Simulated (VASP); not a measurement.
Here is a VASP 6.6.1 calculation.

Contents of INCAR:

```
SYSTEM = B27P26
  PREC = Accurate
  ENCUT = 520
  EDIFF = 1E-6
  ISMEAR = -1
  SIGMA = 0.01
  LREAL = Auto
  LASPH = .True.
  NELM = 150
  ALGO = Normal
  ISIF = 2
  LWAVE = .False.
  LCHARG = .False.
  ISPIN = 2
  MAGMOM = 0.5 0.5 0 0.5 0 0 0 0 0 0.5 0 0 0 0 0 0 0 0 0 0 0 0 0 0 0 0 0 0 0 0 0 0 0 0 0 0 0 0 0 0 0 0 0 0 0 0 0 0 0 0 0 0 0
  LORBIT = 11
  GGA = PE
  NELECT = 210.0
  NBANDS = 142
  LUSENCCL = .False.
```

The input KPOINTS:

```
regular mesh
0
Gamma
  3 3 3
  0 0 0
```

Contents of POSCAR:

```
B27P26
1.0
    0.0000000000      6.8070000000      6.8070000000
    6.8070000000      0.0000000000      6.8070000000
    6.8070000000      6.8070000000      0.0000000000
B P
27 26
Direct
   -0.0074458511     -0.0074458511     -0.0074458511
   -0.0076937322     -0.0076937322      0.3566421782
   -0.0003404252     -0.0003404252      0.6672219796
   -0.0076937322      0.3566421782     -0.0076937322
   -0.0007224580      0.3338738549      0.3338738549
   -0.0007094789      0.3338824588      0.6666257381
   -0.0003404252      0.6672219796     -0.0003404252
   -0.0007094789      0.6666257381      0.3338824588
   -0.0003716690      0.6672128630      0.6672128630
    0.3566421782     -0.0076937322     -0.0076937322
    0.3338738549     -0.0007224580      0.3338738549
    0.3338824588     -0.0007094789      0.6666257381
    0.3338738549      0.3338738549     -0.0007224580
    0.3334387379      0.3334387379      0.3334387379
    0.3339118054      0.3339118054      0.6666586464
    0.3338824588      0.6666257381     -0.0007094789
    0.3339118054      0.6666586464      0.3339118054
    0.3336862264      0.6666875209      0.6666875209
    0.6672219796     -0.0003404252     -0.0003404252
    0.6666257381     -0.0007094789      0.3338824588
    0.6672128630     -0.0003716690      0.6672128630
    0.6666257381      0.3338824588     -0.0007094789
    0.6666586464      0.3339118054      0.3339118054
    0.6666875209      0.3336862264      0.6666875209
    0.6672128630      0.6672128630     -0.0003716690
    0.6666875209      0.6666875209      0.3336862264
    0.6666733378      0.6666733378      0.6666733378
    0.0848475305      0.0848475305      0.4141684241
    0.0848166860      0.0848166860      0.7499178250
    0.0848475305      0.4141684241      0.0848475305
    0.0836776322      0.4166726561      0.4166726561
    0.0848675892      0.4141770853      0.7497555126
    0.0848166860      0.7499178250      0.0848166860
    0.0848675892      0.7497555126      0.4141770853
    0.0839623526      0.7499162944      0.7499162944
    0.4141684241      0.0848475305      0.0848475305
    0.4166726561      0.0836776322      0.4166726561
    0.4141770853      0.0848675892      0.7497555126
    0.4166726561      0.4166726561      0.0836776322
    0.4166879615      0.4166879615      0.4166879615
    0.4169623284      0.4169623284      0.7499215871
    0.4141770853      0.7497555126      0.0848675892
    0.4169623284      0.7499215871      0.4169623284
    0.4169393789      0.7499282971      0.7499282971
    0.7499178250      0.0848166860      0.0848166860
    0.7497555126      0.0848675892      0.4141770853
    0.7499162944      0.0839623526      0.7499162944
    0.7497555126      0.4141770853      0.0848675892
    0.7499215871      0.4169623284      0.4169623284
    0.7499282971      0.4169393789      0.7499282971
    0.7499162944      0.7499162944      0.0839623526
    0.7499282971      0.7499282971      0.4169393789
    0.7499102364      0.7499102364      0.7499102364
```

Potentials or basis: VASP PAW PBE potentials, release 64 (B, P).

Launch:

```sh
$ cat potpaw_PBE.64/B/POTCAR potpaw_PBE.64/P/POTCAR > POTCAR
$ mpirun -np 1 vasp_std > vasp.out
```

Q: Predict the largest force.

A: 0.021 eV/Å.

Q: Estimate the net moment.

A: 0.00 μB per cell.

Forces in eV/Å, atoms in the order of the input:
```
B   -0.003 -0.003 -0.003
B   -0.002 -0.002  0.009
B    0.000  0.000 -0.014
B   -0.002  0.009 -0.002
B    0.008  0.005  0.005
B   -0.004 -0.004  0.000
B    0.000 -0.014  0.000
B   -0.004  0.000 -0.004
B    0.007  0.001  0.001
B    0.009 -0.002 -0.002
B    0.005  0.008  0.005
B   -0.004 -0.004  0.000
B    0.005  0.005  0.008
B   -0.001 -0.001 -0.001
B   -0.004 -0.004  0.004
B   -0.004  0.000 -0.004
B   -0.004  0.004 -0.004
B   -0.001  0.003  0.003
B   -0.014  0.000  0.000
B    0.000 -0.004 -0.004
B    0.001  0.007  0.001
B    0.000 -0.004 -0.004
B    0.004 -0.004 -0.004
B    0.003 -0.001  0.003
B    0.001  0.001  0.007
B    0.003  0.003 -0.001
B   -0.002 -0.002 -0.002
P   -0.010 -0.010 -0.002
P    0.010  0.010  0.014
P   -0.010 -0.002 -0.010
P    0.002 -0.009 -0.009
P    0.002  0.013 -0.009
P    0.010  0.014  0.010
P    0.002 -0.009  0.013
P    0.004 -0.003 -0.003
P   -0.002 -0.010 -0.010
P   -0.009  0.002 -0.009
P    0.013  0.002 -0.009
P   -0.009 -0.009  0.002
P    0.007  0.007  0.007
P   -0.003 -0.003 -0.008
P    0.013 -0.009  0.002
P   -0.003 -0.008 -0.003
P    0.001 -0.002 -0.002
P    0.014  0.010  0.010
P   -0.009  0.002  0.013
P   -0.003  0.004 -0.003
P   -0.009  0.013  0.002
P   -0.008 -0.003 -0.003
P   -0.002  0.001 -0.002
P   -0.003 -0.003  0.004
P   -0.002 -0.002  0.001
P    0.004  0.004  0.004
```

Caveat: the cell carries a net charge on a neutralising background, which shifts energy and pressure; the cell differs from its parent crystal (atoms taken out, then relaxed in part).

The PBE single point behind this (53 atoms in its input) took 5.5 min of wall time on one NVIDIA H100 GPU, with one MPI rank of Intel Xeon Platinum 8481C (Sapphire Rapids). The host and GPU were shared, so the time is rough.
